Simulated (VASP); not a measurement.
# Ta6Si in VASP: a series of runs, part 2 of 2

VASP 6.6.1.

**4. Single point, PBE**

INCAR

```
  PREC = Accurate
  ENCUT = 520
  EDIFF = 1E-7
  ISMEAR = 0
  SIGMA = 0.1
  LREAL = False
  LASPH = True
  NELM = 80
  ALGO = Normal
  ISIF = 2
  LWAVE = False
  LCHARG = False
  LDIPOL = True
  IDIPOL = 3
  DIPOL = 0.5 0.5 0.341
  GGA = PE
  NBANDS = 44
```

KPOINTS

```
regular mesh
0
Gamma
  6 6 1
```

POSCAR

```
Ta6Si
1.0
    4.6937283334      0.0000000000      0.0000000000
   -2.3468641667      4.0648879751      0.0000000000
    0.0000000000      0.0000000000     19.9881921067
Ta Si
6 1
Direct
    0.6666666666      0.3333333333      0.2001181487
    0.3333333333      0.6666666667      0.2480516125
    0.0000000000      0.0000000000      0.2959850764
    0.6666666666      0.3333333333      0.3401842440
    0.3333333333      0.6666666667      0.3819724415
    0.0000000000      0.0000000000      0.4246603225
    0.4444444444      0.8888888889      0.4947688665
```

Launch:

```
$ cat potpaw_PBE.64/Ta_pv/POTCAR potpaw_PBE.64/Si/POTCAR > POTCAR
$ mpirun -np 1 vasp_std > vasp.out
```

Wall time 11 min (1 thread of Intel Xeon Platinum 8259CL at 2.50GHz (Skylake/Cascade Lake), shared host); peak memory 0.55 GiB.

The run converged. Its results:

* Free energy: -69.6770 eV
* Largest force: 2.457 eV/Å
* Band gap on the k mesh: zero (bands 35 and 36 overlap by 0.19 eV)

Forces on the atoms (eV/Å):
```
Ta   0.000 -0.173  1.644
Ta   0.000  0.061 -0.238
Ta   0.000  0.188 -2.450
Ta   0.000  0.017 -0.110
Ta   0.000 -0.617 -0.418
Ta   0.000 -0.155  1.559
Si   0.000  0.678  0.014
```

Levels at points of the mesh, in eV from the Fermi level:
```
           k point  band 31  band 32  band 33  band 34  band 35  band 36  band 37  band 38  band 39  band 40
(0.00, 0.00, 0.00)    -1.27    -1.14    -0.59    -0.49    -0.28     0.11     0.22     0.52     0.55     1.71
(0.50, 0.00, 0.00)    -0.98    -0.94    -0.51    -0.33    -0.10     0.07     0.20     0.65     1.03     1.13
(0.00, 0.50, 0.00)    -1.33    -1.10    -0.73    -0.55     0.01     0.02     0.44     0.81     1.05     1.45
```

Caveat: spin-orbit coupling is left out, which moves the levels of the heavy elements.

**5. Single point, PBE**

INCAR

```
SYSTEM = Ta6Si
  ALGO = Normal
  DIPOL = 0.5 0.5 0.338
  EDIFF = 1E-7
  ENCUT = 520
  GGA = PE
  IDIPOL = 3
  ISIF = 2
  ISMEAR = 0
  LASPH = .True.
  LCHARG = .True.
  LDIPOL = .True.
  LELF = .True.
  LREAL = .False.
  LVACPOTAV = .True.
  LVHAR = .True.
  LWAVE = .False.
  NBANDS = 44
  NELM = 80
  PREC = Accurate
  SIGMA = 0.1
```

KPOINTS

```
k-points
0
Gamma
  6 6 1
  0 0 0
```

POSCAR

```
Ta6Si
1.0
    4.6937283334      0.0000000000      0.0000000000
   -2.3468641667      4.0648879751      0.0000000000
    0.0000000000      0.0000000000     19.9881921067
Ta Si
6 1
Direct
    0.6666666667      0.3333333333      0.2001181487
    0.3333333333      0.6666666666      0.2480516125
    0.0000000000      0.0000000000      0.2959850764
    0.6666666667      0.3333333333      0.3401842440
    0.3333333333      0.6666666666      0.3819724415
    0.0000000000      0.0000000000      0.4246603225
    0.8888888889      0.4444444444      0.4740063568
```

Launch:

```
$ cat potpaw_PBE.64/Ta_pv/POTCAR potpaw_PBE.64/Si/POTCAR > POTCAR
$ mpirun -np 1 vasp_std > vasp.out
```

Wall time 12 min (1 thread of Intel Xeon Platinum 8259CL at 2.50GHz (Skylake/Cascade Lake), shared host); peak memory 0.55 GiB.

Results (log left out):

```
Free energy            : -70.4311 eV
Largest force          : 2.675 eV/Å
Band gap on the k mesh : zero (bands 35 and 36 overlap by 0.20 eV)
```

Forces in eV/Å, atoms in the order of the input:
```
Ta   0.307  0.177  1.683
Ta  -0.236 -0.137 -0.391
Ta  -0.104 -0.060 -2.673
Ta   0.032  0.019 -0.348
Ta   0.816  0.471  0.429
Ta  -0.192 -0.111  1.302
Si  -0.623 -0.359 -0.003
```

Levels at points of the mesh, in eV from the Fermi level:
```tsv
k point	band 31	band 32	band 33	band 34	band 35	band 36	band 37	band 38	band 39	band 40
(0.00, 0.00, 0.00)	-1.25	-0.99	-0.50	-0.46	-0.08	0.15	0.18	0.36	1.17	1.55
(0.50, 0.00, 0.00)	-1.21	-0.96	-0.78	-0.54	-0.23	0.11	0.54	0.83	1.05	1.30
(0.00, 0.50, 0.00)	-1.01	-0.84	-0.44	-0.22	-0.05	0.11	0.33	0.92	1.16	1.19
```

Caveat: spin-orbit coupling is left out, which moves the levels of the heavy elements.

**6. Single point, PBE**

INCAR

```
SYSTEM = Ta6Si
PREC = Accurate
ENCUT = 520
EDIFF = 1E-7
ISMEAR = 0
SIGMA = 0.1
LREAL = .False.
LASPH = .True.
NELM = 100
ALGO = Normal
ISIF = 2
LWAVE = .False.
LCHARG = .False.
LDIPOL = .True.
IDIPOL = 3
DIPOL = 0.5 0.5 0.347
GGA = PE
NBANDS = 44
```

KPOINTS

```
Automatic mesh
0
Gamma
  6 6 1
  0 0 0
```

POSCAR, as its differences from that of step 5:

```diff
@@ -14,2 +14,2 @@
     0.0000000000      0.0000000000      0.4246603225
-    0.8888888889      0.4444444444      0.4740063568
+    0.2222222222      0.1111111111      0.5387356588
```

Potentials or basis: VASP PAW PBE potentials, release 64 (Ta_pv, Si).

Launch:

```
$ cat potpaw_PBE.64/Ta_pv/POTCAR potpaw_PBE.64/Si/POTCAR > POTCAR
$ mpirun -np 1 vasp_std > vasp.out
```

Run time: 7.7 min. Hardware: 1 thread of Intel Xeon Platinum 8488C (Sapphire Rapids), shared host; peak memory 0.55 GiB.

Results (log left out):

| Property | Result |
| --- | --- |
| Free energy | -67.7111 eV |
| Largest force | 1.937 eV/Å |
| Band gap on the k mesh | zero (bands 35 and 36 overlap by 0.03 eV) |

Forces on the atoms (eV/Å):
```
Ta  -0.028 -0.016  1.835
Ta  -0.021 -0.012 -0.380
Ta   0.124  0.072 -1.932
Ta   0.032  0.019  0.012
Ta  -0.340 -0.196  1.119
Ta  -0.430 -0.248 -0.649
Si   0.662  0.382 -0.005
```

Levels at points of the mesh, in eV from the Fermi level:
| k point | band 33 | band 34 | band 35 | band 36 | band 37 | band 38 |
| --- | --- | --- | --- | --- | --- | --- |
| (0.00, 0.00, 0.00) | -0.49 | -0.31 | -0.29 | 0.22 | 0.25 | 0.34 |
| (0.50, 0.00, 0.00) | -0.79 | -0.33 | -0.25 | 0.10 | 0.39 | 0.88 |
| (0.00, 0.50, 0.00) | -0.69 | -0.37 | -0.16 | 0.06 | 0.58 | 0.84 |

Caveat: spin-orbit coupling is left out, which moves the levels of the heavy elements.

**7. The runs side by side**

| cell | gap on the mesh (eV) | largest force (eV/Å) |
| --- | --- | --- |
| as given, atomic positions A | none | 2.51 |
| as given, atomic positions B | none | 3.30 |
| as given, atomic positions C | none | 2.46 |
| as given, atomic positions D | none | 2.68 |
| as given, atomic positions E | none | 1.94 |

Alike in all rows: task single point; level PBE; potentials or basis VASP PAW PBE potentials, release 64 (Ta_pv, Si); no spin polarisation; k mesh 6 × 6 × 1; cutoff (eV) 520; smearing gaussian 0.1 eV.

Caveats: spin-orbit coupling is left out, which moves the levels of the heavy elements.

Total energies depend on the potentials used, so only differences within one code and one set of settings carry meaning.
